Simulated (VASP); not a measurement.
Set up this calculation in VASP 6.6.1, as the native input.

* Task: relaxation of cell and atoms
* Functional: LDA
* Potentials or basis: VASP PAW LDA potentials, release 64 (Ag)
* Cutoff: 500 eV
* k mesh: 19 × 19 × 19
* Occupations: fermi-dirac, width 0.05 eV
* Spin: no spin polarisation
* Dipole correction: no
* Further INCAR settings: ALGO = Normal; EDIFF = 1e-07; IBRION = 2; EDIFFG = -0.005; NSW = 60; ISIF = 3

The structure of Ag lies in POSCAR:

```
Ag
1.0
    0.0000000000      1.9996666111      1.9996666111
    1.9996666111      0.0000000000      1.9996666111
    1.9996666111      1.9996666111      0.0000000000
Ag
1
Direct
    0.0000000000      0.0000000000      0.0000000000
```

One way to write it, as run:

INCAR

```
SYSTEM = Ag
ALGO = Normal ; EDIFF = 1E-7
EDIFFG = -0.005 ; ENCUT = 500
GGA = CA ; GGA_COMPAT = .FALSE.
IBRION = 2 ; ISIF = 3
ISMEAR = -1 ; LASPH = .TRUE.
LCHARG = .FALSE. ; LREAL = .FALSE.
LWAVE = .FALSE. ; NELM = 120
NELMIN = 4 ; NSW = 60
PREC = Accurate ; SIGMA = 0.05
```

KPOINTS

```
k-points
0
G
  19 19 19
  0 0 0
```

Potentials or basis: VASP PAW LDA potentials, release 64 (Ag).

Command:

```sh
$ cat potpaw_LDA.64/Ag/POTCAR > POTCAR
$ mpirun -np 1 vasp_std > vasp.out
```

It gave:

```json
{"Relaxed volume": "16.02 Å³/atom", "Relaxed cell": "a = 2.830 Å, b = 2.830 Å, c = 2.830 Å, α = 60.00°, β = 60.00°, γ = 60.00°", "Space group after relaxing (to 0.1 Å)": "Fm-3m (No. 225)", "Energy gained by relaxing": "0.0 meV/atom", "Ionic steps": "3", "Pressure after relaxing": "0.0 GPa", "Band gap on the k mesh": "zero (an odd number of electrons rules out a gap without spin polarisation)"}
```

It took 49 s on 1 thread of Intel(R) Xeon(R) Processor (Emerald Rapids), on a shared host, peak memory 0.15 GiB.
